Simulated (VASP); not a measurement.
# MgSe (l) (F-43m) in VASP: further runs

Runs on MgSe (l). Level: LDA. Tasks: single point.

All numbers are computed with VASP 6.6.1; they aren't measurements. Logs are shortened: lines on timing, memory, paths and dates and some standing lists are left out, and cuts for length are marked.

**1. The cell of the first run**

The structure is cubic, space group F-43m (No. 216). The conventional cell has a = 5.938 Å, b = 5.938 Å, c = 5.938 Å, α = 90.00°, β = 90.00°, γ = 90.00°. Mg (site symmetry -43m) has 4 Se at 2.57 Å within 3.4 Å. Within 3.4 Å of Se (site symmetry -43m) lie 4 Mg at 2.57 Å.

**2. Single point, LDA**

The input, INCAR:

```
PREC = Accurate
ENCUT = 600
EDIFF = 1E-6
ISMEAR = 0
SIGMA = 0.1
LREAL = F
LASPH = T
NELM = 120
ALGO = Normal
ISIF = 2
LWAVE = F
LCHARG = F
GGA = CA
NBANDS = 11
GGA_COMPAT = F
```

The input, KPOINTS:

```
regular mesh
0
Gamma
  6 6 6
```

The input, POSCAR:

```
MgSe
1.0
    0.0000000000      2.9689276900      2.9689276900
    2.9689276900      0.0000000000      2.9689276900
    2.9689276900      2.9689276900      0.0000000000
Mg Se
1 1
Direct
    0.0000000000      0.0000000000      0.0000000000
    0.2500000000      0.2500000000      0.2500000000
```

Potentials or basis: VASP PAW LDA potentials, release 64 (Mg, Se).

Launch:

```console
> cat potpaw_LDA.64/Mg/POTCAR potpaw_LDA.64/Se/POTCAR > POTCAR
> mpirun -np 1 vasp_std > vasp.out
```

OUTCAR:

```text
PREC = Accurate
   ENCUT = 600
   EDIFF = 1E-6
   ISMEAR = 0
   LREAL = F
   LASPH = T
   NELM = 120
   ISIF = 2
   GGA = CA

 ion  position               nearest neighbor table
   1  0.000  0.000  0.000-   2 2.57   2 2.57   2 2.57   2 2.57
   2  0.250  0.250  0.250-   1 2.57   1 2.57   1 2.57   1 2.57

  LATTYP: Found a face centered cubic cell.
 ALAT       =     5.9378553800

  Lattice vectors:

 A1 = (   0.0000000000,   2.9689276900,   2.9689276900)
 A2 = (   2.9689276900,   0.0000000000,   2.9689276900)
 A3 = (   2.9689276900,   2.9689276900,   0.0000000000)

Analysis of symmetry for initial positions (statically):
=====================================================================
 Subroutine PRICEL returns:
 Original cell was already a primitive cell.

 Routine SETGRP: Setting up the symmetry group for a
 face centered cubic supercell.

 Subroutine GETGRP returns: Found 24 space group operations
 (whereof 24 operations were pure point group operations)
 out of a pool of 48 trial point group operations.

The static configuration has the point symmetry T_d .

Analysis of symmetry for dynamics (positions and initial velocities):
=====================================================================
 Subroutine PRICEL returns:
 Original cell was already a primitive cell.

 Routine SETGRP: Setting up the symmetry group for a
 face centered cubic supercell.

 Subroutine GETGRP returns: Found 24 space group operations
 (whereof 24 operations were pure point group operations)
 out of a pool of 48 trial point group operations.

The dynamic configuration has the point symmetry T_d .

 Subroutine INISYM returns: Found 24 space group operations
 (whereof 24 operations are pure point group operations),
 and found     1 'primitive' translations

----------------------------------------------------------------------------------------

                                     Primitive cell

  volume of cell :      52.3394

  direct lattice vectors                    reciprocal lattice vectors
     0.000000000  2.968927690  2.968927690    -0.168410973  0.168410973  0.168410973
     2.968927690  0.000000000  2.968927690     0.168410973 -0.168410973  0.168410973
     2.968927690  2.968927690  0.000000000     0.168410973  0.168410973 -0.168410973

  length of vectors
     4.198697805  4.198697805  4.198697805     0.291696361  0.291696361  0.291696361

  position of ions in fractional coordinates (direct lattice)
     0.000000000  0.000000000  0.000000000
     0.250000000  0.250000000  0.250000000

  ion indices of the primitive-cell ions
   primitive index   ion index
                 1           1
                 2           2
[... 74 lines left out ...]
   NELECT =       8.0000    total number of electrons
   NUPDOWN=      -1.0000    fix difference up-down
   EMIN   =  10.00;   EMAX   =-10.00  energy-range for DOS
   EFERMI =   0.00;   METHOD = LEGACY
   ISMEAR =     0;   SIGMA  =   0.10  broadening in eV -4-tet -1-fermi 0-gaus
   EFERMI_NEDOS =   21; number of points for ismear=-14 and -15
   IALGO  =     38    algorithm
   IMIX   =      4    mixing-type and parameters
     AMIX     =   0.40;   BMIX     =  1.00
     AMIX_MAG =   1.60;   BMIX_MAG =  1.00
  volume/ion in A,a.u.               =      26.17       176.60
  Fermi-wavevector in a.u.,A,eV,Ry     =   0.875310  1.654096 10.424342  0.766168
  Thomas-Fermi vector in A             =   1.994963
   LORBIT       =      0    0 simple, 1 ext, 2 COOP (PROOUT), +10 PAW based schemes
   GGA     = CA    functional components
   LHFCALC =     F    Hartree Fock is set to
   AEXX    =    0.0000 exact exchange contribution
   IVDW    =     0    specifies the selected vdW correction
   LEPSILON=     F    determine dielectric tensor
   LRPA    =     F    only Hartree local field effects (RPA)
 non-spin polarized calculation
 Gauss-broadening in eV      SIGMA  =   0.10
  energy-cutoff  :      600.00
  volume of cell :       52.34
 maximum number of plane-waves:      1807
 NGX is ok and might be reduce to    36
   NGX = 17   NGY = 17   NGZ = 17

 number of electron       8.0000000 magnetization

 Free energy of the ion-electron system (eV)
  ---------------------------------------------------
  ext. energy  EPLUGINS =         0.00000000
  ---------------------------------------------------
  free energy    TOTEN  =        -8.45898430 eV

  energy without entropy =       -8.45898430  energy(sigma->0) =       -8.45898430

 E-fermi :   1.1035     XC(G=0):  -8.5333

 val. band max:        0.5983664007   @ k =   0.0000   0.0000   0.0000
 cond. band min:       3.0164961539   @ k =   0.0000   0.0000   0.0000
 fundamental gap:      2.4181297532
 Fermi energy:         1.1035135132

 k-point     1 :       0.0000    0.0000    0.0000
  band No.  band energies     occupation
      1     -11.0596      2.00000
      2       0.5984      2.00000
      3       0.5984      2.00000
      4       0.5984      2.00000
      5       3.0165      0.00000
      6       7.5930      0.00000
      7       7.5930      0.00000
      8       7.5930      0.00000
      9      10.8484      0.00000
     10      10.8484      0.00000
     11      11.9993      0.00000
[... 197 lines left out ...]
 k-point    16 :      -0.3333    0.5000    0.1667
  band No.  band energies     occupation
      1     -10.3050      2.00000
      2      -2.1138      2.00000
      3      -1.0733      2.00000
      4      -0.7696      2.00000
      5       5.0169      0.00000
      6       6.5855      0.00000
      7       8.9045      0.00000
      8       9.3204      0.00000
      9      11.8479      0.00000
     10      13.3913      0.00000
     11      14.0684      0.00000

------------------------ aborting loop because EDIFF is reached ----------------------------------------

  FORCE on cell =-STRESS in cart. coord.  units (eV):
  Direction    XX          YY          ZZ          XY          YZ          ZX
  --------------------------------------------------------------------------------------
  -------------------------------------------------------------------------------------
  Total       -0.5694989     -0.5694989     -0.5694989     -0.0000000     -0.0000000     -0.0000000
  in kB      -17.4330983    -17.4330983    -17.4330983     -0.0000000     -0.0000000     -0.0000000
  external PRESSURE =     -17.4330983 kB  Pullay stress =       0.0000000 kB

 VOLUME and BASIS-vectors are now :
 -----------------------------------------------------------------------------
  energy-cutoff  :      600.00
  volume of cell :       52.34
      direct lattice vectors                 reciprocal lattice vectors
     0.000000000  2.968927690  2.968927690    -0.168410973  0.168410973  0.168410973
     2.968927690  0.000000000  2.968927690     0.168410973 -0.168410973  0.168410973
     2.968927690  2.968927690  0.000000000     0.168410973  0.168410973 -0.168410973

 POSITION                                       TOTAL-FORCE (eV/Angst)
 -----------------------------------------------------------------------------------
      0.00000      0.00000      0.00000         0.000000      0.000000      0.000000
      1.48446      1.48446      1.48446        -0.000000     -0.000000     -0.000000
 -----------------------------------------------------------------------------------
    total drift:                                0.000000      0.000000      0.000000

  FREE ENERGIE OF THE ION-ELECTRON SYSTEM (eV)
  ---------------------------------------------------
  free  energy   TOTEN  =        -8.4589842953 eV

  energy  without entropy=       -8.4589842953  energy(sigma->0) =       -8.45898430
```

It took 22 s on 1 thread of AMD EPYC 7R13, shared host; peak memory 0.14 GiB.

Results:

```yaml
Free_energy: -8.4590 eV
Pressure: -1.7 GPa
Band_gap_on_the_k_mesh: 2.42 eV, direct
```

Levels at points of the mesh, in eV from the valence-band top:
```csv
k point,band 1,band 2,band 3,band 4,band 5,band 6,band 7,band 8
"(0.00, 0.00, 0.00)",-11.66,0.00,0.00,0.00,2.42,6.99,6.99,6.99
"(0.50, 0.00, 0.00)",-11.09,-3.28,-0.37,-0.37,4.04,6.81,6.81,8.00
"(0.50, 0.50, 0.00)",-10.91,-3.00,-1.13,-1.13,3.26,4.73,10.52,11.08
```

**3. Single point, LDA**

This run uses another cell than the first one, of 25.30 Å³/atom, 0.967 times its volume.

The input, INCAR:

```
ALGO = Normal
EDIFF = 1E-6
ENCUT = 600
GGA = CA
GGA_COMPAT = False
ISIF = 2
ISMEAR = 0
LASPH = True
LCHARG = False
LREAL = False
LWAVE = False
NBANDS = 11
NELM = 120
PREC = Accurate
SIGMA = 0.02
```

The input, KPOINTS:

```
k-points
0
Gamma
  8 8 8
```

The input, POSCAR:

```
MgSe
1.0
    0.0000000000      2.9356600624      2.9356600624
    2.9356600624      0.0000000000      2.9356600624
    2.9356600624      2.9356600624      0.0000000000
Mg Se
1 1
Direct
    0.0000000000      0.0000000000      0.0000000000
    0.2500000000      0.2500000000      0.2500000000
```

Potentials or basis: VASP PAW LDA potentials, release 64 (Mg, Se).

Launch:

```console
> cat potpaw_LDA.64/Mg/POTCAR potpaw_LDA.64/Se/POTCAR > POTCAR
> mpirun -np 1 vasp_std > vasp.out
```

Run time: 39 s. Hardware: 1 thread of AMD EPYC 7R13, shared host; peak memory 0.15 GiB.

It converged, with:

| Item | Value |
| --- | --- |
| Free energy | -8.4706 eV |
| Pressure | -0.2 GPa |
| Band gap on the k mesh | 2.57 eV, direct |

Levels at points of the mesh, in eV from the valence-band top:
```tsv
k point	band 1	band 2	band 3	band 4	band 5	band 6	band 7	band 8
(0.00, 0.00, 0.00)	-11.77	0.00	0.00	0.00	2.57	7.08	7.08	7.08
(0.50, 0.00, 0.00)	-11.16	-3.40	-0.39	-0.39	4.15	6.86	6.86	8.13
(0.50, 0.50, 0.00)	-10.96	-3.10	-1.18	-1.18	3.23	4.78	10.83	11.33
```

As with any semilocal functional, this LDA gap is likely too small.

**4. Single point, LDA**

This run uses another cell than the first one, of 25.30 Å³/atom, 0.967 times its volume.

The input, INCAR:

```
SYSTEM = MgSe
PREC = Accurate ; ENCUT = 600
EDIFF = 1E-6 ; ISMEAR = 0
SIGMA = 0.02 ; LREAL = .FALSE.
LASPH = .TRUE. ; NELM = 120
ALGO = Normal ; ISIF = 2
LWAVE = .FALSE. ; LCHARG = .TRUE.
GGA = CA ; LELF = .TRUE.
LVHAR = .TRUE. ; NBANDS = 11
GGA_COMPAT = .FALSE.
```

The input, KPOINTS:

```
regular mesh
0
G
  8 8 8
  0 0 0
```

POSCAR is that of step 3.

Launch:

```console
> cat potpaw_LDA.64/Mg/POTCAR potpaw_LDA.64/Se/POTCAR > POTCAR
> mpirun -np 1 vasp_std > vasp.out
```

It took 36 s on 1 thread of AMD EPYC 7R13, shared host; peak memory 0.15 GiB.

It converged, with:

```
Free energy            : -8.4706 eV
Pressure               : -0.2 GPa
Band gap on the k mesh : 2.57 eV, direct
```

Levels at points of the mesh, in eV from the valence-band top:
| k point | band 1 | band 2 | band 3 | band 4 | band 5 | band 6 | band 7 | band 8 |
| --- | --- | --- | --- | --- | --- | --- | --- | --- |
| (0.00, 0.00, 0.00) | -11.77 | 0.00 | 0.00 | 0.00 | 2.57 | 7.08 | 7.08 | 7.08 |
| (0.50, 0.00, 0.00) | -11.16 | -3.40 | -0.39 | -0.39 | 4.15 | 6.86 | 6.86 | 8.13 |
| (0.50, 0.50, 0.00) | -10.96 | -3.10 | -1.18 | -1.18 | 3.23 | 4.78 | 10.83 | 11.33 |

Expect the measured gap to be larger: semilocal functionals such as LDA lack the derivative discontinuity.
